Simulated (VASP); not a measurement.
# NiO (rocksalt type) (Fm-3m) in VASP: a series of runs

NiO (rocksalt type) is run at these levels: PBE, LDA, PBEsol; tasks: single point, electric field gradients.

All numbers are computed with VASP 6.6.1; they aren't measurements. Logs are shortened: lines on timing, memory, paths and dates and some standing lists are left out, and cuts for length are marked.

## (1) The cell of the first run

It takes space group Fm-3m (No. 225, cubic). The conventional cell has a = 4.217 Å, b = 4.217 Å, c = 4.217 Å, α = 90.00°, β = 90.00°, γ = 90.00°. Within 2.8 Å of Ni (site symmetry m-3m) lie 6 O at 2.11 Å. Within 2.8 Å of O (site symmetry m-3m) lie 6 Ni at 2.11 Å.

## (2) Single point, PBE

The input, POSCAR:

```
NiO
1.0
    0.0000000000      2.1084809203      2.1084809203
    2.1084809203      0.0000000000      2.1084809203
    2.1084809203      2.1084809203      0.0000000000
Ni O
1 1
Direct
    0.0000000000      0.0000000000      0.0000000000
    0.5000000000      0.5000000000      0.5000000000
```

The input, INCAR.step1:

```
ALGO     = Normal         # electronic algorithm
EDIFF    = 1E-6           # SCF threshold, eV
ENCUT    = 520            # plane-wave cutoff, eV
GGA      = PE             # functional
ISIF     = 2              # what is computed and relaxed
ISMEAR   = -1             # smearing method
LASPH    = T              # aspherical terms in the spheres
LCHARG   = T              # write CHGCAR
LMAXMIX  = 4              # l up to which the mixer works
LREAL    = F              # projectors in reciprocal space
LWAVE    = F              # write WAVECAR
NBANDS   = 15             # bands
NELM     = 60             # most SCF steps
PREC     = Accurate       # precision mode
SIGMA    = 0.03           # smearing width, eV
```

The input, KPOINTS.step1:

```
k-points
0
Gamma
  16 16 16
```

The input, INCAR.step2:

```
ALGO     = Normal         # electronic algorithm
EDIFF    = 1E-6           # SCF threshold, eV
ENCUT    = 520            # plane-wave cutoff, eV
GGA      = PE             # functional
ICHARG   = 11             # starting density
ISIF     = 2              # what is computed and relaxed
ISMEAR   = -5             # smearing method
LASPH    = T              # aspherical terms in the spheres
LCHARG   = F              # write CHGCAR
LMAXMIX  = 4              # l up to which the mixer works
LORBIT   = 11             # projections on sites
LREAL    = F              # projectors in reciprocal space
LWAVE    = F              # write WAVECAR
NEDOS    = 1001           # points of the DOS
NELM     = 60             # most SCF steps
PREC     = Accurate       # precision mode
SIGMA    = 0.03           # smearing width, eV
```

The input, KPOINTS.step2:

```
k-points
0
Gamma
  24 24 24
```

Potentials or basis: VASP PAW PBE potentials, release 64 (Ni, O).

The run is started by

```
> cat potpaw_PBE.64/Ni/POTCAR potpaw_PBE.64/O/POTCAR > POTCAR
> cp INCAR.step1 INCAR
> cp KPOINTS.step1 KPOINTS
> mpirun -np 1 vasp_std > vasp.out
> cp INCAR.step2 INCAR
> cp KPOINTS.step2 KPOINTS
> mpirun -np 1 vasp_std > vasp.out
```

OUTCAR:

```text
EDIFF = 1E-6
   ENCUT = 520
   GGA = PE
   ICHARG = 11
   ISIF = 2
   ISMEAR = -5
   LASPH = T
   LORBIT = 11
   LREAL = F
   NELM = 60
   PREC = Accurate

 ion  position               nearest neighbor table
   1  0.000  0.000  0.000-   2 2.11   2 2.11   2 2.11   2 2.11   2 2.11   2 2.11
   2  0.500  0.500  0.500-   1 2.11   1 2.11   1 2.11   1 2.11   1 2.11   1 2.11

  LATTYP: Found a face centered cubic cell.
 ALAT       =     4.2169618406

  Lattice vectors:

 A1 = (   0.0000000000,   2.1084809203,   2.1084809203)
 A2 = (   2.1084809203,   0.0000000000,   2.1084809203)
 A3 = (   2.1084809203,   2.1084809203,   0.0000000000)

Analysis of symmetry for initial positions (statically):
=====================================================================
 Subroutine PRICEL returns:
 Original cell was already a primitive cell.

 Routine SETGRP: Setting up the symmetry group for a
 face centered cubic supercell.

 Subroutine GETGRP returns: Found 48 space group operations
 (whereof 48 operations were pure point group operations)
 out of a pool of 48 trial point group operations.

The static configuration has the point symmetry O_h .

Analysis of symmetry for dynamics (positions and initial velocities):
=====================================================================
 Subroutine PRICEL returns:
 Original cell was already a primitive cell.

 Routine SETGRP: Setting up the symmetry group for a
 face centered cubic supercell.

 Subroutine GETGRP returns: Found 48 space group operations
 (whereof 48 operations were pure point group operations)
 out of a pool of 48 trial point group operations.

The dynamic configuration has the point symmetry O_h .

 Subroutine INISYM returns: Found 48 space group operations
 (whereof 48 operations are pure point group operations),
 and found     1 'primitive' translations

----------------------------------------------------------------------------------------

                                     Primitive cell

  volume of cell :      18.7473

  direct lattice vectors                    reciprocal lattice vectors
     0.000000000  2.108480920  2.108480920    -0.237137550  0.237137550  0.237137550
     2.108480920  0.000000000  2.108480920     0.237137550 -0.237137550  0.237137550
     2.108480920  2.108480920  0.000000000     0.237137550  0.237137550 -0.237137550

  length of vectors
     2.981842313  2.981842313  2.981842313     0.410734285  0.410734285  0.410734285

  position of ions in fractional coordinates (direct lattice)
     0.000000000  0.000000000  0.000000000
     0.500000000  0.500000000  0.500000000
[... 98 lines left out ...]
     AMIX     =   0.40;   BMIX     =  1.00
     AMIX_MAG =   1.60;   BMIX_MAG =  1.00
  volume/ion in A,a.u.               =       9.37        63.26
  Fermi-wavevector in a.u.,A,eV,Ry     =   1.552870  2.934499 32.809168  2.411406
  Thomas-Fermi vector in A             =   2.657183
   LORBIT       =     11    0 simple, 1 ext, 2 COOP (PROOUT), +10 PAW based schemes
   GGA     = PE    functional components
   LHFCALC =     F    Hartree Fock is set to
   AEXX    =    0.0000 exact exchange contribution
   IVDW    =     0    specifies the selected vdW correction
   LEPSILON=     F    determine dielectric tensor
   LRPA    =     F    only Hartree local field effects (RPA)
 non-spin polarized calculation
 Fermi weights with tetrahedron method with Bloechl corrections
  energy-cutoff  :      520.00
  volume of cell :       18.75
 maximum number of plane-waves:       532
 NGX is ok and might be reduce to    24

 number of electron      16.0000014 magnetization

 Free energy of the ion-electron system (eV)
  ---------------------------------------------------
  ext. energy  EPLUGINS =         0.00000000
  ---------------------------------------------------
  free energy    TOTEN  =       -11.36128446 eV

  energy without entropy =      -11.36128446  energy(sigma->0) =      -11.36128446

 E-fermi :   7.4375     XC(G=0): -12.5173

 val. band max:        7.4367973377   @ k =  -0.3750   0.2083   0.0000
 cond. band min:       7.4221575292   @ k =   0.2500   0.1250   0.0000
 fundamental gap:     -0.0146398085
 Fermi energy:         7.4374624486

 k-point     1 :       0.0000    0.0000    0.0000
  band No.  band energies     occupation
      1     -12.7389      2.00000
      2       4.4495      2.00000
      3       4.4495      2.00000
      4       4.4495      2.00000
      5       5.6713      2.00000
      6       5.6713      2.00000
      7       5.6713      2.00000
      8       5.9738      2.00000
      9       5.9738      2.00000
     10       8.9399      0.00000
     11      25.2115      0.00000
     12      26.3403      0.00000
[... 331 lines left out ...]
 k-point    24 :       0.4583    0.0417    0.0000
  band No.  band energies     occupation
      1     -11.5106      2.00000
      2      -0.3030      2.00000
      3       2.2437      2.00000
      4       2.2927      2.00000
      5       6.3937      2.00000
      6       6.4439      2.00000
      7       6.7558      2.00000
      8       8.5383      0.00000
      9       8.6063      0.00000
     10      13.1323      0.00000
     11      17.3106      0.00000
     12      21.4303      0.00000

 [... further k-points ...]

------------------------ aborting loop because EDIFF is reached ----------------------------------------

  FORCE on cell =-STRESS in cart. coord.  units (eV):
  Direction    XX          YY          ZZ          XY          YZ          ZX
  --------------------------------------------------------------------------------------
  -------------------------------------------------------------------------------------
  Total       -0.8820744     -0.8820744     -0.8820744     -0.0000000     -0.0000000      0.0000000
  in kB      -75.3835827    -75.3835827    -75.3835827     -0.0000000     -0.0000000      0.0000000
  external PRESSURE =     -75.3835827 kB  Pullay stress =       0.0000000 kB

 VOLUME and BASIS-vectors are now :
 -----------------------------------------------------------------------------
  energy-cutoff  :      520.00
  volume of cell :       18.75
      direct lattice vectors                 reciprocal lattice vectors
     0.000000000  2.108480920  2.108480920    -0.237137550  0.237137550  0.237137550
     2.108480920  0.000000000  2.108480920     0.237137550 -0.237137550  0.237137550
     2.108480920  2.108480920  0.000000000     0.237137550  0.237137550 -0.237137550

 POSITION                                       TOTAL-FORCE (eV/Angst)
 -----------------------------------------------------------------------------------
      0.00000      0.00000      0.00000         0.000000      0.000000      0.000000
      2.10848      2.10848      2.10848         0.000000     -0.000000      0.000000
 -----------------------------------------------------------------------------------
    total drift:                                0.000000     -0.000000     -0.000000

  FREE ENERGIE OF THE ION-ELECTRON SYSTEM (eV)
  ---------------------------------------------------
  free  energy   TOTEN  =       -11.3612844586 eV

  energy  without entropy=      -11.3612844586  energy(sigma->0) =      -11.36128446

 total charge

# of ion       s       p       d       tot
------------------------------------------
    1        0.314   0.364   8.328   9.006
    2        1.576   3.344   0.000   4.920
--------------------------------------------------
tot          1.889   3.709   8.328  13.926
```

OUTCAR.step1:

```text
EDIFF = 1E-6
   ENCUT = 520
   GGA = PE
   ISIF = 2
   ISMEAR = -1
[... 653 lines left out ...]
 -----------------------------------------------------------------------------------
      0.00000      0.00000      0.00000         0.000000      0.000000      0.000000
      2.10848      2.10848      2.10848         0.000000      0.000000      0.000000
 -----------------------------------------------------------------------------------
    total drift:                                0.000000     -0.000000     -0.000000

  FREE ENERGIE OF THE ION-ELECTRON SYSTEM (eV)
  ---------------------------------------------------
  free  energy   TOTEN  =       -11.3631853693 eV

  energy  without entropy=      -11.3563667099  energy(sigma->0) =      -11.35977604
```

Wall time 56 s (1 thread of Intel Xeon Platinum 8375C at 2.90GHz (Ice Lake), shared host); peak memory 0.22 GiB.

Results:

| Property | Result |
| --- | --- |
| Valence electrons inside the program's atomic spheres | Ni 9.01; O 4.92 |

Levels at points of the mesh, in eV from the Fermi level:
```csv
k point,band 4,band 5,band 6,band 7,band 8,band 9,band 10,band 11,band 12
"(0.00, 0.00, 0.00)",-2.99,-1.77,-1.77,-1.77,-1.46,-1.46,1.50,17.77,18.90
"(0.50, 0.00, 0.00)",-5.20,-0.99,-0.99,-0.64,1.24,1.24,5.63,9.80,14.04
"(0.50, 0.50, 0.00)",-4.22,-2.68,-1.09,-0.74,-0.74,-0.63,6.27,10.38,12.37
```

Caveat: the run has no spin polarisation; semilocal functionals often make such compounds metallic where correlation or magnetic order opens a gap, which also shifts bond lengths; tetrahedron occupations give inexact forces and stress in metals. Spin polarisation is off, so any magnetic state and its effect on volume and gap are missing.

## (3) Electric field gradients, LDA, collinear spin, ferromagnetic start

The input, INCAR:

```
ALGO = Normal
EDIFF = 1E-8
ENCUT = 520
ISIF = 2
ISMEAR = -1
ISPIN = 2
LASPH = T
LCHARG = F
LEFG = T
LMAXMIX = 4
LORBIT = 11
LREAL = F
LWAVE = F
MAGMOM = 1.5 0
NBANDS = 19
NELM = 150
PREC = Accurate
SIGMA = 0.03
```

The input, KPOINTS:

```
k-points
0
Gamma
  16 16 16
```

POSCAR is that of step 2.

Potentials or basis: VASP PAW LDA potentials, release 64 (Ni, O).

The run is started by

```
> cat potpaw_LDA.64/Ni/POTCAR potpaw_LDA.64/O/POTCAR > POTCAR
> mpirun -np 1 vasp_std > vasp.out
```

OUTCAR:

```text
EDIFF = 1E-8
   ENCUT = 520
   ISIF = 2
   ISMEAR = -1
   ISPIN = 2
   LASPH = T
   LORBIT = 11
   LREAL = F
   NELM = 150
   PREC = Accurate

 ion  position               nearest neighbor table
   1  0.000  0.000  0.000-   2 2.11   2 2.11   2 2.11   2 2.11   2 2.11   2 2.11
   2  0.500  0.500  0.500-   1 2.11   1 2.11   1 2.11   1 2.11   1 2.11   1 2.11

  LATTYP: Found a face centered cubic cell.
 ALAT       =     4.2169618406

  Lattice vectors:

 A1 = (   0.0000000000,   2.1084809203,   2.1084809203)
 A2 = (   2.1084809203,   0.0000000000,   2.1084809203)
 A3 = (   2.1084809203,   2.1084809203,   0.0000000000)

Analysis of symmetry for initial positions (statically):
[... 1297 lines left out ...]

 Electric field gradients after diagonalization (V/A^2)
 (convention: |V_zz| > |V_xx| > |V_yy|)
----------------------------------------------------------------------
 ion       V_xx      V_yy      V_zz     asymmetry (V_yy - V_xx)/ V_zz
----------------------------------------------------------------------
   1       0.003     0.003    -0.005       0.000
   2       0.002     0.002    -0.004       0.000
----------------------------------------------------------------------

           NMR quadrupolar parameters

 Cq : quadrupolar parameter    Cq=e*Q*V_zz/h
 eta: asymmetry parameters     (V_yy - V_xx)/ V_zz
 Q  : nuclear electric quadrupole moment in mb (millibarn)
----------------------------------------------------------------------
 ion       Cq(MHz)       eta       Q (mb)
----------------------------------------------------------------------
   1      -0.000       0.000       1.000
   2      -0.000       0.000       1.000
----------------------------------------------------------------------

 total charge

# of ion       s       p       d       tot
------------------------------------------
    1        0.321   0.372   8.340   9.033
    2        1.563   3.316   0.000   4.879
--------------------------------------------------
tot          1.883   3.688   8.340  13.911

 magnetization (x)

# of ion       s       p       d       tot
------------------------------------------
    1        0.001   0.002   0.114   0.117
    2        0.002   0.017   0.000   0.019
--------------------------------------------------
tot          0.004   0.019   0.114   0.136
```

Run time: 99 s. Hardware: 1 thread of Intel Xeon Platinum 8375C at 2.90GHz (Ice Lake), shared host; peak memory 0.19 GiB.

Results:

| Quantity | Value |
| --- | --- |
| Free energy | -13.2072 eV |
| Pressure | -24.7 GPa |
| Net moment | 0.14 μB per cell |
| Site moments | Ni +0.12; O +0.02 μB |
| Largest electric field gradient by atom | zero within the noise of the run |
| Valence electrons inside the program's atomic spheres | Ni 9.03; O 4.88 |

Caveat: the cell stands under tension; semilocal functionals often make such compounds metallic where correlation or magnetic order opens a gap, which also shifts bond lengths. With open d or f shells a metallic result of LDA can be an artefact of self-interaction; +U or a hybrid may open a gap.

(Continued in part 2 of 2.)
